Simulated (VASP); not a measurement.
# In16P15 (a cell with a defect) in VASP: single point with PBE

Aim: the single point of In16P15 (a cell with a defect) with PBE.

All numbers are computed with VASP 6.6.1; they aren't measurements. Logs are shortened: lines on timing, memory, paths and dates and some standing lists are left out, and cuts for length are marked.

### 1 The cell of the first run

The cell holds a defect, 31 atoms: a = 10.233 Å, b = 10.233 Å, c = 10.233 Å, α = 109.47°, β = 109.47°, γ = 109.47°.

### 2 Single point, PBE, collinear spin

Contents of INCAR:

```
ALGO = Normal
EDIFF = 1E-6
ENCUT = 400
GGA = PE
GGA_COMPAT = F
ISIF = 2
ISMEAR = -1
ISPIN = 2
LASPH = T
LCHARG = T
LELF = T
LORBIT = 11
LREAL = Auto
LVHAR = T
LWAVE = F
MAGMOM = 0 0 0 0 0 0 0.04 0 0.04 0 0 0.04 0 0 0 0.04 0.04 0 0.04 0.03 0 0.04 0 0.04 0.04 0.03 0.04 0 0.04 0 0.04
NBANDS = 166
NELM = 200
NUPDOWN = 1.0
PREC = Accurate
SIGMA = 0.01
```

Contents of KPOINTS:

```
k-points
0
Gamma
  1 1 1
```

Contents of POSCAR:

```
In16P15
1.0
   -5.9082634705      5.9082634705     -5.9082634705
    5.9082634705      5.9082634705      5.9082634705
    5.9082634705     -5.9082634705     -5.9082634705
In P
16 15
Direct
   -0.0040190961     -0.0009432918     -0.0053663251
    0.0114933817      0.2621121347      0.7622428708
   -0.0118463841      0.5009758981      0.4997973191
    0.0041619443      0.7494107941      0.2531427352
    0.2514666201     -0.0030145526      0.7470665487
    0.2508544936      0.2389886510      0.4997871292
    0.2698686480      0.5203154082      0.2948786565
    0.2531109069      0.7506016335      0.0047669862
    0.5246219679     -0.0180310057      0.5000703837
    0.4992255902      0.2546697254      0.2529175544
    0.5003910368      0.5042621069      0.0050810579
    0.4757615814      0.7261132462      0.7082186511
    0.7488391914     -0.0005038326      0.2377348192
    0.7483770411      0.2460203387     -0.0050486843
    0.7467035498      0.5021245558      0.7467819926
    0.7301904860      0.7754234965      0.4998506255
    0.0034612865      0.0054110780      0.7493994615
   -0.0000674368      0.2502115581      0.4996324518
   -0.0036149266      0.4963120395      0.2512461516
   -0.0001392594      0.7504832910      0.0003314863
    0.2668478233     -0.0095051409      0.4999424141
    0.2461625367      0.2469105417      0.2511917347
    0.2596780925      0.5103214940      0.0270959651
    0.2449020033      0.7453074092      0.7484936472
    0.5044534465      0.0038495809      0.2499394078
    0.4999417701      0.2506952815      0.0000120293
    0.4952977370      0.4955246949      0.7488549407
    0.7335633525     -0.0163608649     -0.0265389223
    0.7547951066      0.2541846879      0.7499738280
    0.7397604138      0.5174904500      0.4995708121
    0.7537153638      0.7554897170      0.2501645840
```

Potentials or basis: VASP PAW PBE potentials, release 64 (In_d, P).

Launch:

```
cat potpaw_PBE.64/In_d/POTCAR potpaw_PBE.64/P/POTCAR > POTCAR
mpirun -np 1 vasp_gam > vasp.out
```

OUTCAR:

```text
EDIFF = 1E-6
   ENCUT = 400
   GGA = PE
   ISIF = 2
   ISMEAR = -1
   ISPIN = 2
   LASPH = T
   LORBIT = 11
   LREAL = Auto
   NELM = 200
   NUPDOWN = 1.0
   PREC = Accurate

 ion  position               nearest neighbor table
   1  0.996  0.999  0.995-  17 2.56  28 2.57  22 2.58  20 2.58
   2  0.011  0.262  0.762-  17 2.56  29 2.56  23 2.60  18 2.61
   3  0.988  0.501  0.500-  19 2.56  24 2.56  30 2.60  18 2.61
   4  0.004  0.749  0.253-  19 2.56  21 2.57  31 2.57  20 2.58
   5  0.251  0.997  0.747-  24 2.56  21 2.57  17 2.58  26 2.58
   6  0.251  0.239  0.500-  22 2.56  27 2.56  21 2.60  18 2.61
   7  0.270  0.520  0.295-  19 2.59  22 2.59  23 2.67  12 3.45  16 3.87   9 3.88
   8  0.253  0.751  0.005-  25 2.56  23 2.56  20 2.58  24 2.58
   9  0.525  0.982  0.500-  25 2.59  29 2.59  21 2.67  16 3.44   7 3.88  12 3.90
  10  0.499  0.255  0.253-  22 2.56  30 2.57  25 2.58  26 2.58
  11  0.500  0.504  0.005-  31 2.56  23 2.57  27 2.58  26 2.58
  12  0.476  0.726  0.708-  24 2.59  27 2.59  28 2.66   7 3.45  16 3.89   9 3.90
  13  0.749  0.999  0.238-  31 2.56  25 2.56  28 2.60  18 2.61
  14  0.748  0.246  0.995-  29 2.56  28 2.57  19 2.58  26 2.58
  15  0.747  0.502  0.747-  27 2.56  30 2.57  20 2.58  29 2.58
  16  0.730  0.775  0.500-  31 2.59  17 2.59  30 2.67   9 3.44   7 3.87  12 3.89
  17  0.003  0.005  0.749-   1 2.56   2 2.56   5 2.58  16 2.59
  18  1.000  0.250  0.500-  13 2.61   6 2.61   3 2.61   2 2.61
  19  0.996  0.496  0.251-   4 2.56   3 2.56  14 2.58   7 2.59
  20  1.000  0.750  0.000-  15 2.58   8 2.58   4 2.58   1 2.58
  21  0.267  0.990  0.500-   5 2.57   4 2.57   6 2.60   9 2.67
  22  0.246  0.247  0.251-   6 2.56  10 2.56   1 2.58   7 2.59
  23  0.260  0.510  0.027-   8 2.56  11 2.57   2 2.60   7 2.67
  24  0.245  0.745  0.748-   5 2.56   3 2.56   8 2.58  12 2.59
  25  0.504  0.004  0.250-   8 2.56  13 2.56  10 2.58   9 2.59
  26  0.500  0.251  0.000-  14 2.58   5 2.58  11 2.58  10 2.58
  27  0.495  0.496  0.749-  15 2.56   6 2.56  11 2.58  12 2.59
  28  0.734  0.984  0.973-   1 2.57  14 2.57  13 2.60  12 2.66
  29  0.755  0.254  0.750-  14 2.56   2 2.56  15 2.58   9 2.59
  30  0.740  0.517  0.500-  10 2.57  15 2.57   3 2.60  16 2.67
  31  0.754  0.755  0.250-  11 2.56  13 2.56   4 2.57  16 2.59

  LATTYP: Found a body centered cubic cell.
 ALAT       =    11.8165269410

  Lattice vectors:

 A1 = (  -5.9082634705,   5.9082634705,  -5.9082634705)
 A2 = (   5.9082634705,   5.9082634705,   5.9082634705)
 A3 = (   5.9082634705,  -5.9082634705,  -5.9082634705)

Analysis of symmetry for initial positions (statically):
=====================================================================
 Subroutine PRICEL returns:
 Original cell was already a primitive cell.

 Routine SETGRP: Setting up the symmetry group for a
 body centered cubic supercell.

 Subroutine GETGRP returns: Found  1 space group operations
[... 210 lines left out ...]

  energy without entropy =     -125.22740737  energy(sigma->0) =     -125.22740764

 E-fermi :   4.8723     XC(G=0):  -9.0772

 val. band max:        5.5757905795   @ k =   0.0000   0.0000   0.0000
 cond. band min:       5.7826453379   @ k =   0.0000   0.0000   0.0000
 fundamental gap:      0.2068547583
 Fermi energy:         5.7072991343

 spin component 1

 k-point     1 :       0.0000    0.0000    0.0000
  band No.  band energies     occupation
      1      -9.6013      1.00000
      2      -9.5836      1.00000
      3      -9.5666      1.00000
      4      -9.5370      1.00000
      5      -9.5355      1.00000
      6      -9.5326      1.00000
[... 145 lines left out ...]
    152       7.5726      0.00000
    153       7.6617      0.00000
 Fermi energy:         4.8723431376

 spin component 2

 k-point     1 :       0.0000    0.0000    0.0000
  band No.  band energies     occupation
      1      -9.5943      1.00000
      2      -9.5750      1.00000
      3      -9.5638      1.00000
      4      -9.5285      1.00000
      5      -9.5272      1.00000
      6      -9.5251      1.00000
[... 145 lines left out ...]
    152       7.5907      0.00000
    153       7.6770      0.00000
 [bands above 153 left out]

------------------------ aborting loop because EDIFF is reached ----------------------------------------

  FORCE on cell =-STRESS in cart. coord.  units (eV):
  Direction    XX          YY          ZZ          XY          YZ          ZX
  --------------------------------------------------------------------------------------
  -------------------------------------------------------------------------------------
  Total       -0.4301517      5.1683353     -0.4184220      0.0057111      0.0190402     -0.0183002
  in kB       -0.8353966     10.0374111     -0.8126163      0.0110915      0.0369780     -0.0355408
  external PRESSURE =       2.7964661 kB  Pullay stress =       0.0000000 kB

 VOLUME and BASIS-vectors are now :
 -----------------------------------------------------------------------------
  energy-cutoff  :      400.00
  volume of cell :      824.97
      direct lattice vectors                 reciprocal lattice vectors
    -5.908263470  5.908263470 -5.908263470     0.000000000  0.084627235 -0.084627235
     5.908263470  5.908263470  5.908263470     0.084627235  0.084627235  0.000000000
     5.908263470 -5.908263470 -5.908263470     0.084627235  0.000000000 -0.084627235

 POSITION                                       TOTAL-FORCE (eV/Angst)
 -----------------------------------------------------------------------------------
      5.89473      5.91065     -5.85839        -0.005783     -0.051994      0.044785
      5.98425     -2.88700     -3.02281        -0.043829     -0.027483      0.050649
      0.07456      5.84524     -5.83131        -0.046796      0.031148     -0.043027
      5.89876      2.95667      2.90749        -0.010193      0.049434     -0.050565
      8.81859      2.96232     -0.00914        -0.047407      0.048024     -0.008537
      2.88277     -0.05875     -3.02298         0.045213      0.024778      0.036258
[... 23 lines left out ...]
      1.63837      4.47657     -4.26483         0.138129     -0.067359      0.119367
      1.48852      7.43874     -1.46755         0.087952      0.021812      0.056700
 -----------------------------------------------------------------------------------
    total drift:                                0.000278      0.003061     -0.002096

  FREE ENERGIE OF THE ION-ELECTRON SYSTEM (eV)
  ---------------------------------------------------
  free  energy   TOTEN  =      -125.2274079192 eV

  energy  without entropy=     -125.2274073691  energy(sigma->0) =     -125.22740764

 total charge

# of ion       s       p       d       tot
------------------------------------------
    1        0.821   0.730   9.896  11.447
    2        0.823   0.717   9.894  11.434
    3        0.822   0.717   9.894  11.434
    4        0.821   0.731   9.896  11.447
    5        0.821   0.731   9.896  11.447
    6        0.822   0.718   9.894  11.434
[... 23 lines left out ...]
   30        1.031   1.465   0.000   2.495
   31        1.027   1.487   0.000   2.514
--------------------------------------------------
tot         28.799  33.303 158.232 220.334

 magnetization (x)

# of ion       s       p       d       tot
------------------------------------------
    1       -0.001   0.002   0.002   0.003
    2       -0.001  -0.002   0.001  -0.002
    3       -0.001  -0.002   0.001  -0.002
    4       -0.001   0.002   0.002   0.003
    5       -0.001   0.002   0.002   0.003
    6       -0.001  -0.002   0.001  -0.002
[... 23 lines left out ...]
   30       -0.001   0.001   0.000  -0.000
   31        0.002   0.029   0.000   0.031
--------------------------------------------------
tot          0.105   0.392   0.030   0.528
```

OSZICAR:

```text
N       E                     dE             d eps       ncg     rms          rms(c)
DAV:   1     0.396690620506E+04    0.39669E+04   -0.11033E+05   664   0.191E+03
DAV:   2     0.752778819307E+03   -0.32141E+04   -0.31610E+04   664   0.578E+02
DAV:   3    -0.259568588269E+02   -0.77874E+03   -0.73777E+03   726   0.255E+02
DAV:   4    -0.126684981601E+03   -0.10073E+03   -0.98008E+02   800   0.887E+01
DAV:   5    -0.131629673266E+03   -0.49447E+01   -0.48983E+01   848   0.180E+01    0.270E+01
DAV:   6    -0.125450336733E+03    0.61793E+01   -0.14384E+01   848   0.180E+01    0.116E+01
DAV:   7    -0.125222670099E+03    0.22767E+00   -0.68401E+00   944   0.634E+00    0.506E+00
DAV:   8    -0.125207237965E+03    0.15432E-01   -0.56452E-01   874   0.335E+00    0.436E+00
DAV:   9    -0.125222385713E+03   -0.15148E-01   -0.13327E-01   864   0.117E+00    0.211E+00
DAV:  10    -0.125222328457E+03    0.57256E-04   -0.49014E-02   848   0.107E+00    0.904E-01
DAV:  11    -0.125226333780E+03   -0.40053E-02   -0.97043E-03   824   0.501E-01    0.179E-01
DAV:  12    -0.125227054913E+03   -0.72113E-03   -0.10604E-03   800   0.126E-01    0.142E-01
DAV:  13    -0.125227305409E+03   -0.25050E-03   -0.23336E-04   928   0.550E-02    0.644E-02
DAV:  14    -0.125227401484E+03   -0.96075E-04   -0.20715E-04   728   0.402E-02    0.204E-02
DAV:  15    -0.125227408730E+03   -0.72463E-05   -0.18142E-05   736   0.133E-02    0.214E-02
DAV:  16    -0.125227407919E+03    0.81057E-06   -0.29963E-06   576   0.575E-03
   1 F= -.12522741E+03 E0= -.12522741E+03  d E =-.550130E-06  mag=     1.0000
```

Run time: 10 min. Hardware: 1 thread of Oxide Virtual Turin-like, shared host; peak memory 0.88 GiB.

What came out:

```
Free energy                                           : -125.2274 eV
Pressure                                              : 0.3 GPa
Largest force                                         : 0.200 eV/Å
Net moment                                            : 1.00 μB per cell
Site moments                                          : In +0.00, -0.00, +0.06 (each value once); P +0.03, -0.00, +0.02, +0.00 (each value once) μB
Valence electrons inside the program's atomic spheres : In 11.45, 11.43, 11.35 (each value once); P 2.51, 2.50 (each value once)
```

Forces on the atoms (eV/Å):
```
In  -0.006 -0.052  0.045
In  -0.044 -0.027  0.051
In  -0.047  0.031 -0.043
In  -0.010  0.049 -0.051
In  -0.047  0.048 -0.009
In   0.045  0.025  0.036
In   0.033  0.046 -0.033
In   0.016 -0.041 -0.039
In  -0.045 -0.057 -0.048
In   0.048  0.045  0.021
In   0.046 -0.043 -0.014
In  -0.054  0.064  0.052
In   0.038 -0.022 -0.043
In  -0.051 -0.049  0.006
In   0.013  0.039  0.041
In   0.036 -0.045  0.039
P    0.050  0.023  0.071
P    0.024 -0.007 -0.006
P    0.060 -0.026 -0.079
P   -0.013  0.012  0.007
P   -0.132 -0.076 -0.129
P    0.080 -0.023 -0.055
P    0.125  0.073 -0.137
P   -0.065 -0.051  0.048
P   -0.059  0.051 -0.086
P   -0.004 -0.011 -0.007
P   -0.057 -0.052  0.093
P   -0.118  0.073  0.143
P   -0.090  0.049 -0.050
P    0.138 -0.067  0.119
P    0.088  0.022  0.057
```

Caveat: the k points lie up to 0.75 Å⁻¹ apart; spin-orbit coupling is left out, which moves the levels of the heavy elements; the total moment is fixed, so each spin has its own Fermi level and the state may be an excited one.
